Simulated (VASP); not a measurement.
# CuSi2 in VASP: single point with PBE

Aim: the single point of CuSi2 with PBE.

Program: VASP 6.6.1. These are calculated values, not measurements. Logs are shortened: lines on timing, memory, paths and dates and some standing lists are left out, and cuts for length are marked.

## 1. The cell of the first run

The typed cell holds 3 atoms: a = 3.463 Å, b = 3.463 Å, c = 4.560 Å, α = 90.00°, β = 90.00°, γ = 60.00°.

## 2. Single point, PBE

POSCAR reads:

```
CuSi2
1.0
    1.7313090000      2.9987110000      0.0000000000
   -1.7313090000      2.9987110000      0.0000000000
    0.0000000000      0.0000000000      4.5603550000
Si Cu
2 1
Direct
    0.3333000000      0.3334000000      0.4320000000
    0.6667000000      0.6666000000      0.5680000000
    0.0000000000      0.0000000000      0.0000000000
```

INCAR.step1 reads:

```
SYSTEM = CuSi2
PREC = Accurate ; ENCUT = 520
EDIFF = 1E-6 ; ISMEAR = -1
SIGMA = 0.1 ; LREAL = .False.
LASPH = .True. ; NELM = 120
ALGO = Normal ; ISIF = 2
LWAVE = .False. ; LCHARG = .True.
LMAXMIX = 4 ; GGA = PE
NBANDS = 16 ; GGA_COMPAT = .False.
NEDOS = 2001 ; LORBIT = 11
```

KPOINTS.step1 reads:

```
Automatic mesh
0
Gamma
  11 11 8
  0 0 0
```

INCAR.step2 reads:

```
SYSTEM = CuSi2
PREC = Accurate ; ENCUT = 520
EDIFF = 1E-6 ; ISMEAR = -5
SIGMA = 0.1 ; LREAL = .False.
LASPH = .True. ; NELM = 120
ALGO = Normal ; ISIF = 2
LWAVE = .False. ; LCHARG = .False.
LMAXMIX = 4 ; GGA = PE
LORBIT = 11 ; NEDOS = 1001
ICHARG = 11 ; GGA_COMPAT = .False.
```

KPOINTS.step2 reads:

```
Automatic mesh
0
Gamma
  17 17 12
  0 0 0
```

Potentials or basis: VASP PAW PBE potentials, release 64 (Si, Cu).

The run is started by

```
cat potpaw_PBE.64/Si/POTCAR potpaw_PBE.64/Cu/POTCAR > POTCAR
cp INCAR.step1 INCAR
cp KPOINTS.step1 KPOINTS
mpirun -np 1 vasp_std > vasp.out
cp INCAR.step2 INCAR
cp KPOINTS.step2 KPOINTS
mpirun -np 1 vasp_std > vasp.out
```

OUTCAR:

```text
SYSTEM = CuSi2
   PREC = Accurate
   ENCUT = 520
   EDIFF = 1E-6
   ISMEAR = -5
   LREAL = .False.
   LASPH = .True.
   NELM = 120
   ISIF = 2
   GGA = PE
   LORBIT = 11
   ICHARG = 11

 ion  position               nearest neighbor table
   1  0.333  0.333  0.432-   2 2.09   2 2.09   2 2.09   3 2.81   3 2.81   3 2.81
   2  0.667  0.667  0.568-   1 2.09   1 2.09   1 2.09   3 2.81   3 2.81   3 2.81
   3  0.000  0.000  0.000-   2 2.81   1 2.81   2 2.81   1 2.81   2 2.81   1 2.81

  LATTYP: Found a hexagonal cell.
 ALAT       =     3.4626144046
 C/A-ratio  =     1.3170265202

  Lattice vectors:

 A1 = (   1.7313090000,  -2.9987110000,   0.0000000000)
 A2 = (   1.7313090000,   2.9987110000,   0.0000000000)
 A3 = (   0.0000000000,   0.0000000000,   4.5603550000)

Analysis of symmetry for initial positions (statically):
=====================================================================
 Subroutine PRICEL returns:
 Original cell was already a primitive cell.

 Routine SETGRP: Setting up the symmetry group for a
 hexagonal supercell.

 Subroutine GETGRP returns: Found  4 space group operations
 (whereof  4 operations were pure point group operations)
 out of a pool of 24 trial point group operations.

The static configuration has the point symmetry C_2h.

Analysis of symmetry for dynamics (positions and initial velocities):
=====================================================================
 Subroutine PRICEL returns:
 Original cell was already a primitive cell.

 Routine SETGRP: Setting up the symmetry group for a
 hexagonal supercell.

 Subroutine GETGRP returns: Found  4 space group operations
 (whereof  4 operations were pure point group operations)
 out of a pool of 24 trial point group operations.

The dynamic configuration has the point symmetry C_2h.

 Subroutine INISYM returns: Found  4 space group operations
 (whereof  4 operations are pure point group operations),
 and found     1 'primitive' translations

----------------------------------------------------------------------------------------

                                     Primitive cell

  volume of cell :      47.3519

  direct lattice vectors                    reciprocal lattice vectors
     1.731309000  2.998711000  0.000000000     0.288798822  0.166738309  0.000000000
    -1.731309000  2.998711000  0.000000000    -0.288798822  0.166738309  0.000000000
     0.000000000  0.000000000  4.560355000     0.000000000  0.000000000  0.219281174

  length of vectors
     3.462614405  3.462614405  4.560355000     0.333476271  0.333476271  0.219281174

  position of ions in fractional coordinates (direct lattice)
     0.333300000  0.333400000  0.432000000
     0.666700000  0.666600000  0.568000000
     0.000000000  0.000000000  0.000000000

  ion indices of the primitive-cell ions
   primitive index   ion index
                 1           1
                 2           2
                 3           3

----------------------------------------------------------------------------------------

 KPOINTS: Automatic mesh

Automatic generation of k-mesh.
 Grid dimensions read from file:
 generate k-points for:   17   17   12

 Generating k-lattice:

  Cartesian coordinates                     Fractional coordinates (reciprocal lattice)
     0.016988166  0.009808136  0.000000000     0.058823529  0.000000000  0.000000000
    -0.016988166  0.009808136  0.000000000     0.000000000  0.058823529  0.000000000
     0.000000000  0.000000000  0.018273431     0.000000000  0.000000000  0.083333333

  Length of vectors
     0.019616251  0.019616251  0.018273431

  Shift w.r.t. Gamma in fractional coordinates (k-lattice)
     0.000000000  0.000000000  0.000000000

 TETIRR: Found  10400 inequivalent tetrahedra from    20808

 Subroutine IBZKPT returns following result:
 ===========================================

 Found    927 irreducible k-points:

 Following reciprocal coordinates:
            Coordinates               Weight
  0.000000  0.000000  0.000000      1.000000
  0.058824 -0.000000  0.000000      4.000000
 -0.000000  0.058824  0.000000      2.000000
  0.117647 -0.000000  0.000000      4.000000
 -0.000000  0.117647  0.000000      2.000000
  0.176471 -0.000000  0.000000      4.000000
[... 16 lines left out ...]
  0.235294  0.058824  0.000000      4.000000
  0.176471  0.235294  0.000000      4.000000
 [... further k-points ...]
   k-points           NKPTS =    927   k-points in BZ     NKDIM =    927   number of bands    NBANDS=     13
   number of dos      NEDOS =   1001   number of ions     NIONS =      3
   total plane-waves  NPLWV =  28224
   dimension x,y,z NGX =    28 NGY =   28 NGZ =   36
   dimension x,y,z NGXF=    56 NGYF=   56 NGZF=   72
   ions per type =               2   1
   NGX,Y,Z   is equivalent  to a cutoff of  13.44, 13.44, 13.12 a.u.
   NGXF,Y,Z  is equivalent  to a cutoff of  26.89, 26.89, 26.25 a.u.
 SYSTEM =  CuSi2
   PREC   = accura    normal or accurate (medium, high low for compatibility)
   ISTART =      0    job   : 0-new  1-cont  2-samecut
   ICHARG =     11    charge: 1-file 2-atom 10-const
   ISPIN  =      1    spin polarized calculation?
   LNONCOLLINEAR =      F non collinear calculations
   LSORBIT =      F    spin-orbit coupling
   LASPH  =      T    aspherical Exc in radial PAW
   ENCUT  =  520.0 eV  38.22 Ry    6.18 a.u.   6.44  6.44  8.48*2*pi/ulx,y,z
   NELM   =    120;   NELMIN=  2; NELMDL=  0     # of ELM steps
   EDIFF  = 0.1E-05   stopping-criterion for ELM
   LREAL  =      F    real-space projection
[... 7 lines left out ...]
   TEBEG  =    0.0;   TEEND  =   0.0 temperature during run
   PSTRESS=    0.0 pullay stress
   NELECT =      19.0000    total number of electrons
   NUPDOWN=      -1.0000    fix difference up-down
   EMIN   =  10.00;   EMAX   =-10.00  energy-range for DOS
   EFERMI =   0.00;   METHOD = LEGACY
   ISMEAR =    -5;   SIGMA  =   0.10  broadening in eV -4-tet -1-fermi 0-gaus
   EFERMI_NEDOS =   21; number of points for ismear=-14 and -15
   IALGO  =     38    algorithm
   IMIX   =      4    mixing-type and parameters
     AMIX     =   0.40;   BMIX     =  1.00
     AMIX_MAG =   1.60;   BMIX_MAG =  1.00
  volume/ion in A,a.u.               =      15.78       106.52
  Fermi-wavevector in a.u.,A,eV,Ry     =   1.207480  2.281807 19.837415  1.458009
  Thomas-Fermi vector in A             =   2.343117
   LORBIT       =     11    0 simple, 1 ext, 2 COOP (PROOUT), +10 PAW based schemes
   GGA     = PE    functional components
   LHFCALC =     F    Hartree Fock is set to
   AEXX    =    0.0000 exact exchange contribution
   IVDW    =     0    specifies the selected vdW correction
   LEPSILON=     F    determine dielectric tensor
   LRPA    =     F    only Hartree local field effects (RPA)
 non-spin polarized calculation
 Fermi weights with tetrahedron method with Bloechl corrections
  energy-cutoff  :      520.00
  volume of cell :       47.35
 maximum number of plane-waves:      1295
 NGX is ok and might be reduce to    28

 number of electron      18.9999991 magnetization

 Free energy of the ion-electron system (eV)
  ---------------------------------------------------
  ext. energy  EPLUGINS =         0.00000000
  ---------------------------------------------------
  free energy    TOTEN  =       -12.06488556 eV

  energy without entropy =      -12.06488556  energy(sigma->0) =      -12.06488556

 E-fermi :   7.2512     XC(G=0): -10.6985

 val. band max:        7.3449785486   @ k =  -0.2353   0.3529   0.0000
 cond. band min:       7.1974029298   @ k =  -0.2941   0.4118   0.3333
 fundamental gap:     -0.1475756188
 Fermi energy:         7.2512125938

 k-point     1 :       0.0000    0.0000    0.0000
  band No.  band energies     occupation
      1      -5.8964      2.00000
      2       2.4892      2.00000
      3       3.6425      2.00000
      4       4.5626      2.00000
      5       4.5629      2.00000
      6       4.8220      2.00000
      7       4.8221      2.00000
      8       5.4887      2.00000
      9       6.7638      2.00000
     10       6.7668      2.00000
     11      10.1274      0.00000
     12      10.1303      0.00000
     13      11.7173      0.00000

 k-point     2 :       0.0588   -0.0000    0.0000
  band No.  band energies     occupation
      1      -5.8428      2.00000
      2       2.5201      2.00000
      3       3.6859      2.00000
      4       4.5209      2.00000
      5       4.5676      2.00000
      6       4.8188      2.00000
      7       4.8336      2.00000
      8       5.4867      2.00000
      9       6.4217      2.00000
     10       6.6209      2.00000
     11      10.0864      0.00000
     12      10.3693      0.00000
     13      11.9949      0.00000

 k-point     3 :      -0.0000    0.0588    0.0000
  band No.  band energies     occupation
      1      -5.8428      2.00000
      2       2.5200      2.00000
      3       3.6859      2.00000
      4       4.5212      2.00000
      5       4.5675      2.00000
      6       4.8189      2.00000
      7       4.8336      2.00000
      8       5.4866      2.00000
      9       6.4236      2.00000
     10       6.6189      2.00000
     11      10.0846      0.00000
     12      10.3712      0.00000
     13      11.9950      0.00000
[... 305 lines left out ...]
 k-point    23 :       0.2353    0.0588    0.0000
  band No.  band energies     occupation
      1      -5.2035      2.00000
      2       2.7609      2.00000
      3       3.3002      2.00000
      4       4.1011      2.00000
      5       4.5095      2.00000
      6       4.7689      2.00000
      7       5.0279      2.00000
      8       5.0763      2.00000
      9       5.3799      2.00000
     10       5.8481      2.00000
     11       9.6465      0.00000
     12      11.9888      0.00000
     13      12.4989      0.00000

 k-point    24 :       0.1765    0.2353    0.0000
  band No.  band energies     occupation
      1      -5.2035      2.00000
      2       2.7609      2.00000
      3       3.3006      2.00000
      4       4.1012      2.00000
      5       4.5091      2.00000
      6       4.7689      2.00000
      7       5.0280      2.00000
      8       5.0764      2.00000
      9       5.3795      2.00000
     10       5.8483      2.00000
     11       9.6459      0.00000
     12      11.9892      0.00000
     13      12.4993      0.00000

 [... further k-points ...]

------------------------ aborting loop because EDIFF is reached ----------------------------------------

  FORCE on cell =-STRESS in cart. coord.  units (eV):
  Direction    XX          YY          ZZ          XY          YZ          ZX
  --------------------------------------------------------------------------------------
  -------------------------------------------------------------------------------------
  Total        9.2364265      9.2483146     -0.3232435      0.0103175     -0.0030162      0.0052242
  in kB      312.5192078    312.9214462    -10.9371100      0.3490985     -0.1020537      0.1767632
  external PRESSURE =     204.8345147 kB  Pullay stress =       0.0000000 kB

 VOLUME and BASIS-vectors are now :
 -----------------------------------------------------------------------------
  energy-cutoff  :      520.00
  volume of cell :       47.35
      direct lattice vectors                 reciprocal lattice vectors
     1.731309000  2.998711000  0.000000000     0.288798822  0.166738309  0.000000000
    -1.731309000  2.998711000  0.000000000    -0.288798822  0.166738309  0.000000000
     0.000000000  0.000000000  4.560355000     0.000000000  0.000000000  0.219281174

 POSITION                                       TOTAL-FORCE (eV/Angst)
 -----------------------------------------------------------------------------------
     -0.00017      1.99924      1.97007         0.008465     -0.004887     -3.383497
      0.00017      3.99818      2.59028        -0.008465      0.004887      3.383497
      0.00000      0.00000      0.00000        -0.000000      0.000000      0.000000
 -----------------------------------------------------------------------------------
    total drift:                                0.000000     -0.000000      0.000000

  FREE ENERGIE OF THE ION-ELECTRON SYSTEM (eV)
  ---------------------------------------------------
  free  energy   TOTEN  =       -12.0648855600 eV

  energy  without entropy=      -12.0648855600  energy(sigma->0) =      -12.06488556

 total charge

# of ion       s       p       d       tot
------------------------------------------
    1        0.792   1.058   0.000   1.850
    2        0.792   1.058   0.000   1.850
    3        0.372   0.187   9.219   9.779
--------------------------------------------------
tot          1.956   2.304   9.219  13.480
```

It took 14 min on 1 thread of Oxide Virtual Turin-like, shared host; peak memory 0.64 GiB.

Results:

| Quantity | Value |
| --- | --- |
| Valence electrons inside the program's atomic spheres | Si 1.85; Cu 9.78 |

Levels at points of the mesh, in eV from the Fermi level:
```csv
k point,band 5,band 6,band 7,band 8,band 9,band 10,band 11,band 12,band 13
"(0.00, 0.00, 0.00)",-2.69,-2.43,-2.43,-1.76,-0.49,-0.48,2.88,2.88,4.47
"(0.00, 0.00, 0.50)",-2.60,-2.47,-2.47,-0.68,-0.68,3.26,3.62,3.62,4.37
```

Caveat: an odd number of electrons without spin polarisation forces a metal; a magnetic or distorted state may lie lower.
